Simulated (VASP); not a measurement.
A run of VASP 6.6.1:

File INCAR:

```
SYSTEM = Hf8O16F
  PREC = Accurate
  ENCUT = 520
  EDIFF = 1E-6
  ISMEAR = -1
  SIGMA = 0.01
  LREAL = .False.
  LASPH = .True.
  NELM = 120
  ALGO = Normal
  ISIF = 2
  LWAVE = .False.
  LCHARG = .False.
  GGA = PE
  NELECT = 184.0
  NBANDS = 110
  GGA_COMPAT = .False.
```

The input KPOINTS:

```
regular mesh
0
Gamma
  1 1 1
  0 0 0
```

File POSCAR:

```
Hf8O16F
1.0
    0.0000000000      5.0697034800      5.1017273300
    5.2943205200      0.0000000000      5.1017273300
    5.2943205200      5.0697034800      0.0000000000
Hf O F
8 16 1
Direct
    0.2598351568     -0.0032218736      0.0181813003
    0.7606209751      0.5253032964      0.5148887319
    0.2941649017      0.4752501897      0.9852546986
    0.7802575561      0.9905334752      0.4902510694
    0.2345577969      0.0302715270      0.5017665295
    0.7757638300      0.5426112153     -0.0083613547
    0.2890555110      0.5377495547      0.4452343769
    0.7737912729      1.0041653707      0.9670058043
    0.0929736607      0.3219083710     -0.0789708694
    0.5406487446      0.8498165903      0.5379529965
    0.4274966646      0.4951837720      0.6578918639
    0.8961119052      0.9354642249      0.1980580047
    0.1732475150      0.3537445851      0.4179438657
    0.5972918724      0.9118748278      0.8349325227
    0.3428837876      0.6515901762      0.1024538952
    0.8478838803      0.1575608776      0.6137160001
    0.1486728400      0.8926527065      0.3762077591
    0.6664703716      0.3844144863      0.8834977934
    0.4121522915      0.1350792283      0.1136609066
    0.9184803771      0.6283780670      0.6120874422
    0.1450216557      0.0248155276      0.8019179471
    0.6296069384      0.6997828077      0.2313716212
    0.0079964096      0.7249947438      0.8791892054
    0.6034901955      0.3057996783      0.3309670205
    0.9695946043      0.4015680525      0.2309582533
```

Potentials or basis: VASP PAW PBE potentials, release 64 (Hf_pv, O, F).

The run is started by

```sh
$ cat potpaw_PBE.64/Hf_pv/POTCAR potpaw_PBE.64/O/POTCAR potpaw_PBE.64/F/POTCAR > POTCAR
$ mpirun -np 1 vasp_gam > vasp.out
```

Hardware: 1 thread of Intel(R) Xeon(R) Processor (Emerald Rapids) (shared host).

Estimate the wall time of this run.

Wall time 89 s on 1 thread of Intel(R) Xeon(R) Processor (Emerald Rapids) (shared host), peak memory 0.41 GiB. Counts: scf iterations 16, k points 1.
